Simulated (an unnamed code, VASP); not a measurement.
**BiAs: VASP beside the unnamed code**

File INCAR:

```
ALGO = Normal ; EDIFF = 1E-6
ENCUT = 520 ; GGA = PE
ISIF = 2 ; ISMEAR = -1
LASPH = T ; LCHARG = F
LREAL = F ; LWAVE = F
NBANDS = 28 ; NELM = 60
PREC = Accurate ; SIGMA = 0.08
```

File KPOINTS:

```
k-points
0
Gamma
  10 10 6
```

File POSCAR:

```
BiAs
1.0
    5.0342678755      0.0000000000      0.0000000000
   -2.5171339378      4.3598038696      0.0000000000
    0.0000000000      0.0000000000      6.4956657388
As Bi
2 2
Direct
    0.3333333333      0.6666666667     -0.0274116503
    0.6666666667      0.3333333333      0.4725883497
    0.3333333333      0.6666666667      0.4034116503
    0.6666666667      0.3333333333      0.9034116503
```

Input for the unnamed code:

```yaml
crystal:
  lattice:
    - [5.0342678755, 0.0, 0.0]
    - [-2.5171339378, 4.3598038696, 0.0]
    - [0.0, 0.0, 6.4956657388]
  atoms:
    - { symbol: As, position: [0.3333333333, 0.6666666667, -0.0274116503] }
    - { symbol: As, position: [0.6666666667, 0.3333333333, 0.4725883497] }
    - { symbol: Bi, position: [0.3333333333, 0.6666666667, 0.4034116503] }
    - { symbol: Bi, position: [0.6666666667, 0.3333333333, 0.9034116503] }
kpoints:
  mp_grid: { grid: [10, 10, 6] }
  band_path:
    path:
      - [0.0, 0.0, 0.0]
      - [0.5, 0.0, 0.0]
      - [0.3333333333, 0.3333333333, 0.0]
      - [0.0, 0.0, 0.0]
      - [0.0, 0.0, 0.5]
      - [0.5, 0.0, 0.5]
      - [0.3333333333, 0.3333333333, 0.5]
      - [0.0, 0.0, 0.5]
      - [0.5, 0.0, 0.5]
    npoints: 8
scf:
  occupations: { method: fermi_dirac, width: 0.08 }
hamiltonian:
  xc: pbe
  pseudopotentials: { kind: all_electron, lapw: { basis_error: 0.0005 } }
output:
  forces: true
  stress: true
  eigenvalues: true
  fatbands: true
  populations: true
  dos: { projected: true, de: 0.2, e_range: [-14, 8] }
```

Alike in both runs: task single point; functional PBE; k mesh 10 × 10 × 6; occupations fermi-dirac, width 0.08 eV; no spin polarisation.

|  | VASP | unnamed code |
| --- | --- | --- |
| version | VASP 6.6.1 | unnamed code |
| potentials or method | VASP PAW PBE potentials, release 64 (As, Bi_d), cutoff 520 eV | all-electron LAPW, scalar-relativistic |

The unnamed code gave:

| Property | Result |
| --- | --- |
| pressure (GPa) | 0.0 |
| rms of the force components (eV/Å) | 0.000 |

Question: What did VASP give for the same quantities?

Answer: Pressure (GPa): 0.0; rms of the force components (eV/Å): 0.005.

Atom by atom the forces differ by 0.004 eV/Å (rms over components). The unnamed code ran all-electron here, and VASP with PAW potentials.

Spin-orbit coupling is off throughout.

Run times:

- unnamed code: 5.1 min of wall time on 1 thread (processor not recorded), started by `dft run input.yaml --threads 1 --pin off --max-ram 3072MiB --backend cpu --events-out ev --progress --plain --runs-dir out`.

Each time is that of a single run on a shared host, so it is rough. A run may also have computed things that aren't shown. The unnamed code was a development build. These times show the scale of the cost.
